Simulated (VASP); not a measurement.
# SnO (P4/nmm) in VASP: a series of runs, part 2 of 2

VASP 6.6.1. The steps go on from the part before.

## 4. Single point, PBEsol (15.81 Å³/atom)

INCAR

```
PREC = Accurate
ENCUT = 520
EDIFF = 1E-6
ISMEAR = 0
SIGMA = 0.15
LREAL = False
LASPH = True
NELM = 100
ALGO = Normal
ISIF = 2
LWAVE = False
LCHARG = False
GGA = PS
NBANDS = 28
```

KPOINTS

```
regular mesh
0
Gamma
  12 12 10
```

POSCAR

```
SnO
1.0
    3.5536846131      0.0000000000      0.0000000000
    0.0000000000      3.5536846131      0.0000000000
    0.0000000000      0.0000000000      5.0089184621
Sn O
2 2
Direct
    0.0000000000      0.5000000000      0.2425296443
    0.5000000000      0.0000000000      0.7574703557
    0.0000000000      0.0000000000      0.0000000000
    0.5000000000      0.5000000000      0.0000000000
```

Run with:

```sh
$ cat potpaw_PBE.64/Sn_d/POTCAR potpaw_PBE.64/O/POTCAR > POTCAR
$ mpirun -np 1 vasp_std > vasp.out
```

Wall time 98 s (1 thread of Intel Xeon 6975P-C (Granite Rapids), shared host); peak memory 0.34 GiB.

Results (log left out):

* Free energy: -23.8011 eV
* Pressure: 12.3 GPa
* Largest force: 0.731 eV/Å
* Band gap on the k mesh: zero (bands 20 and 21 overlap by 0.90 eV)

Forces in eV/Å, atoms in the order of the input:
```
Sn   0.000  0.000  0.731
Sn   0.000  0.000 -0.731
O    0.000  0.000  0.000
O    0.000  0.000  0.000
```

Stress tensor (GPa, compression positive):
```
16.86  0.00  0.00
 0.00 16.86  0.00
 0.00  0.00  3.11
```

Levels at points of the mesh, in eV from the Fermi level:
```csv
k point,band 16,band 17,band 18,band 19,band 20,band 21,band 22,band 23,band 24,band 25
"(0.00, 0.00, 0.00)",-7.08,-4.20,-3.32,-3.32,0.36,2.78,3.93,4.84,4.84,5.51
"(0.50, 0.00, 0.00)",-6.07,-5.39,-5.39,-3.58,-3.58,2.81,2.81,6.39,6.39,6.60
"(0.50, 0.50, 0.00)",-6.33,-2.61,-2.61,-2.30,-2.30,-0.54,-0.54,3.66,3.66,6.65
"(0.00, 0.00, 0.50)",-4.23,-3.58,-3.35,-3.34,-3.34,2.39,2.97,2.97,4.51,7.42
"(0.50, 0.00, 0.50)",-6.27,-5.36,-5.36,-2.42,-2.42,1.99,1.99,5.92,5.92,7.19
"(0.50, 0.50, 0.50)",-6.73,-2.99,-2.99,-2.61,-2.61,1.69,1.69,3.47,3.47,5.81
```

Caveat: the stress differs along the axes, from 3 to 17 GPa; the PAW data sets were made with another functional, which shifts forces and pressure a little; spin-orbit coupling is left out, which moves the levels of the heavy elements.

## 5. Single point, PBEsol (17.88 Å³/atom)

This run uses another cell than the first one, of 17.88 Å³/atom.

INCAR

```
PREC = Accurate ; ENCUT = 520
EDIFF = 1E-6 ; ISMEAR = 0
SIGMA = 0.15 ; LREAL = F
LASPH = T ; NELM = 100
ALGO = Normal ; ISIF = 2
LWAVE = F ; LCHARG = F
GGA = PS ; NBANDS = 28
```

KPOINTS is that of step 4.

POSCAR

```
SnO
1.0
    3.7775280192      0.0000000000      0.0000000000
    0.0000000000      3.7775280192      0.0000000000
    0.0000000000      0.0000000000      5.0108909175
Sn O
2 2
Direct
    0.0000000000      0.5000000000      0.2425296443
    0.5000000000      0.0000000000      0.7574703557
    0.0000000000      0.0000000000      0.0000000000
    0.5000000000      0.5000000000      0.0000000000
```

Potentials or basis: VASP PAW PBE potentials, release 64 (Sn_d, O).

Run with:

```sh
$ cat potpaw_PBE.64/Sn_d/POTCAR potpaw_PBE.64/O/POTCAR > POTCAR
$ mpirun -np 1 vasp_std > vasp.out
```

OUTCAR:

```text
PREC = Accurate
   ENCUT = 520
   EDIFF = 1E-6
   ISMEAR = 0
   LREAL = F
   LASPH = T
   NELM = 100
   ISIF = 2
   GGA = PS

 ion  position               nearest neighbor table
   1  0.000  0.500  0.243-   3 2.25   4 2.25   3 2.25   4 2.25   2 3.61   2 3.61   2 3.61   2 3.61
                             2 3.71   2 3.71   2 3.71   2 3.71
   2  0.500  0.000  0.757-   3 2.25   4 2.25   4 2.25   3 2.25   1 3.61   1 3.61   1 3.61   1 3.61
                             1 3.71   1 3.71   1 3.71   1 3.71
   3  0.000  0.000  0.000-   1 2.25   2 2.25   1 2.25   2 2.25
[... 949 lines left out ...]
  --------------------------------------------------------------------------------------
  -------------------------------------------------------------------------------------
  Total       -0.5375024     -0.5375024     -2.3771196      0.0000000      0.0000000      0.0000000
  in kB      -12.0437199    -12.0437199    -53.2636939      0.0000000      0.0000000      0.0000000
  external PRESSURE =     -25.7837112 kB  Pullay stress =       0.0000000 kB

 VOLUME and BASIS-vectors are now :
 -----------------------------------------------------------------------------
  energy-cutoff  :      520.00
  volume of cell :       71.50
      direct lattice vectors                 reciprocal lattice vectors
     3.777528019  0.000000000  0.000000000     0.264723384  0.000000000  0.000000000
     0.000000000  3.777528019  0.000000000     0.000000000  0.264723384  0.000000000
     0.000000000  0.000000000  5.010890918     0.000000000  0.000000000  0.199565310

 POSITION                                       TOTAL-FORCE (eV/Angst)
 -----------------------------------------------------------------------------------
      0.00000      1.88876      1.21529         0.000000      0.000000     -0.766955
      1.88876      0.00000      3.79560        -0.000000      0.000000      0.766955
      0.00000      0.00000      0.00000         0.000000     -0.000000      0.000000
      1.88876      1.88876      0.00000         0.000000      0.000000      0.000000
 -----------------------------------------------------------------------------------
    total drift:                                0.000000      0.000000      0.000000

  FREE ENERGIE OF THE ION-ELECTRON SYSTEM (eV)
  ---------------------------------------------------
  free  energy   TOTEN  =       -24.1622903393 eV

  energy  without entropy=      -24.1602769279  energy(sigma->0) =      -24.16128363
```

OSZICAR:

```text
N       E                     dE             d eps       ncg     rms          rms(c)
DAV:   1     0.412938932974E+03    0.41294E+03   -0.19926E+04  9712   0.216E+03
DAV:   2     0.361712995537E+02   -0.37677E+03   -0.36170E+03  9680   0.538E+02
DAV:   3    -0.244596271201E+02   -0.60631E+02   -0.59370E+02 10756   0.180E+02
DAV:   4    -0.274494985091E+02   -0.29899E+01   -0.29748E+01 10696   0.424E+01
DAV:   5    -0.275216865914E+02   -0.72188E-01   -0.72179E-01 10220   0.716E+00    0.108E+01
DAV:   6    -0.242454852443E+02    0.32762E+01   -0.15162E+01 15240   0.443E+01    0.492E+00
DAV:   7    -0.242006987607E+02    0.44786E-01   -0.19302E+00 11016   0.823E+00    0.242E+00
DAV:   8    -0.241717923681E+02    0.28906E-01   -0.29153E-01 10464   0.339E+00    0.746E-01
DAV:   9    -0.241616432300E+02    0.10149E-01   -0.40970E-02 15496   0.207E+00    0.218E-01
DAV:  10    -0.241626945258E+02   -0.10513E-02   -0.68489E-03 12924   0.779E-01    0.144E-01
DAV:  11    -0.241622738189E+02    0.42071E-03   -0.21961E-03 14444   0.424E-01    0.238E-02
DAV:  12    -0.241622931583E+02   -0.19339E-04   -0.23892E-04  9860   0.104E-01    0.243E-02
DAV:  13    -0.241622908389E+02    0.23195E-05   -0.18876E-05 10788   0.285E-02    0.570E-03
DAV:  14    -0.241622903393E+02    0.49960E-06   -0.24962E-06  7968   0.137E-02
   1 F= -.24162290E+02 E0= -.24161284E+02  d E =-.201341E-02
```

stdout:

```text
POSCAR found type information on POSCAR SnO
 POSCAR found :  2 types and       4 ions
 scaLAPACK will be used
 -----------------------------------------------------------------------------
|                                                                             |
|                                                                             |
|     You enforced a specific xc type in the INCAR file but a different       |
|     I HOPE YOU KNOW WHAT YOU ARE DOING!                                     |
|                                                                             |
 -----------------------------------------------------------------------------

 LDA part: xc-table for (Slater+PW92), standard interpolation
 POSCAR, INCAR and KPOINTS ok, starting setup
 FFT: planning ... GRIDC
 FFT: planning ... GRID_SOFT
 FFT: planning ... GRID
 WAVECAR not read
 entering main loop
```

It took 2 min on 1 thread of Intel Xeon 6975P-C (Granite Rapids), shared host; peak memory 0.37 GiB.

What came out:

| Item | Value |
| --- | --- |
| Free energy | -24.1623 eV |
| Pressure | -2.6 GPa |
| Largest force | 0.767 eV/Å |
| Band gap on the k mesh | zero (bands 20 and 21 overlap by 0.22 eV) |

Forces in eV/Å, atoms in the order of the input:
```
Sn   0.000  0.000 -0.767
Sn   0.000  0.000  0.767
O    0.000  0.000  0.000
O    0.000  0.000  0.000
```

Stress tensor (GPa, compression positive):
```
-1.20  0.00  0.00
 0.00 -1.20  0.00
 0.00  0.00 -5.33
```

Caveat: semilocal functionals underestimate gaps, and a narrow one can read as zero; the PAW data sets were made with another functional, which shifts forces and pressure a little; spin-orbit coupling is left out, which moves the levels of the heavy elements.

## 6. Single point, PBEsol (17.88 Å³/atom)

This run uses another cell than the first one, of 17.88 Å³/atom.

INCAR

```
PREC     = Accurate       # precision mode
ENCUT    = 520            # plane-wave cutoff, eV
EDIFF    = 1E-6           # SCF threshold, eV
ISMEAR   = 0              # smearing method
SIGMA    = 0.15           # smearing width, eV
LREAL    = F              # projectors in reciprocal space
LASPH    = T              # aspherical terms in the spheres
NELM     = 100            # most SCF steps
ALGO     = Normal         # electronic algorithm
ISIF     = 2              # what is computed and relaxed
LWAVE    = F              # write WAVECAR
LCHARG   = F              # write CHGCAR
GGA      = PS             # functional
NBANDS   = 28             # bands
```

KPOINTS is that of step 5.

POSCAR

```
SnO
1.0
    3.7018750203      0.0000000000      0.0000000000
    0.0000000000      3.7018750203      0.0000000000
    0.0000000000      0.0000000000      5.2177928411
Sn O
2 2
Direct
    0.0000000000      0.5000000000      0.2425296443
    0.5000000000      0.0000000000      0.7574703557
    0.0000000000      0.0000000000      0.0000000000
    0.5000000000      0.5000000000      0.0000000000
```

Potentials or basis: VASP PAW PBE potentials, release 64 (Sn_d, O).

Run with:

```sh
$ cat potpaw_PBE.64/Sn_d/POTCAR potpaw_PBE.64/O/POTCAR > POTCAR
$ mpirun -np 1 vasp_std > vasp.out
```

Wall time 2.2 min (1 thread of Intel Xeon 6975P-C (Granite Rapids), shared host); peak memory 0.37 GiB.

It converged, with:

```
Free energy            : -24.0368 eV
Pressure               : -2.0 GPa
Largest force          : 1.246 eV/Å
Band gap on the k mesh : zero (bands 20 and 21 overlap by 0.36 eV)
```

Forces in eV/Å, atoms in the order of the input:
```
Sn   0.000  0.000 -1.246
Sn   0.000  0.000  1.246
O    0.000  0.000  0.000
O    0.000  0.000  0.000
```

Stress tensor (GPa, compression positive):
```
 1.35  0.00  0.00
 0.00  1.35  0.00
 0.00  0.00 -8.57
```

Levels at points of the mesh, in eV from the Fermi level:
```csv
k point,band 17,band 18,band 19,band 20,band 21,band 22,band 23,band 24
"(0.00, 0.00, 0.00)",-3.43,-2.61,-2.61,0.11,2.26,4.12,4.62,4.62
"(0.50, 0.00, 0.00)",-4.43,-4.43,-3.02,-3.02,2.61,2.61,5.91,5.91
"(0.50, 0.50, 0.00)",-2.22,-2.22,-1.98,-1.98,-0.24,-0.24,3.80,3.80
"(0.00, 0.00, 0.50)",-3.46,-2.92,-2.63,-2.63,2.38,3.02,3.02,4.22
"(0.50, 0.00, 0.50)",-4.41,-4.41,-2.06,-2.06,1.90,1.90,5.55,5.55
"(0.50, 0.50, 0.50)",-2.79,-2.79,-1.98,-1.98,1.88,1.88,3.22,3.22
```

Caveat: the stress differs along the axes, from -9 to 1 GPa; semilocal functionals underestimate gaps, and a narrow one can read as zero; the PAW data sets were made with another functional, which shifts forces and pressure a little; spin-orbit coupling is left out, which moves the levels of the heavy elements.

## 7. Summary

```tsv
cell	gap on the mesh (eV)	pressure (GPa)	largest force (eV/Å)
a = 3.626, b = 3.626, c = 4.810 Å, 4 atoms	none	11.2	1.18
a = 3.776, b = 3.776, c = 4.437 Å, 4 atoms	none	8.9	1.50
a = 3.554, b = 3.554, c = 5.009 Å, 4 atoms	none	12.3	0.73
a = 3.778, b = 3.778, c = 5.011 Å, 4 atoms	none	-2.6	0.77
a = 3.702, b = 3.702, c = 5.218 Å, 4 atoms	none	-2.0	1.25
```

Alike in all rows: task single point; level PBEsol; potentials or basis VASP PAW PBE potentials, release 64 (Sn_d, O); no spin polarisation; k mesh 12 × 12 × 10; cutoff (eV) 520; smearing gaussian 0.15 eV.

Caveats: the PAW data sets were made with another functional, which shifts forces and pressure a little; spin-orbit coupling is left out, which moves the levels of the heavy elements; semilocal functionals underestimate gaps, and a narrow one can read as zero (at least some runs); the stress differs along the axes, from 6 to 14 GPa (at least some runs); the cell stands under pressure (at least some runs); the stress differs along the axes, from 3 to 17 GPa (at least some runs); the stress differs along the axes, from -9 to 1 GPa (at least some runs).

Absolute energies hang on the potentials; compare differences alone.
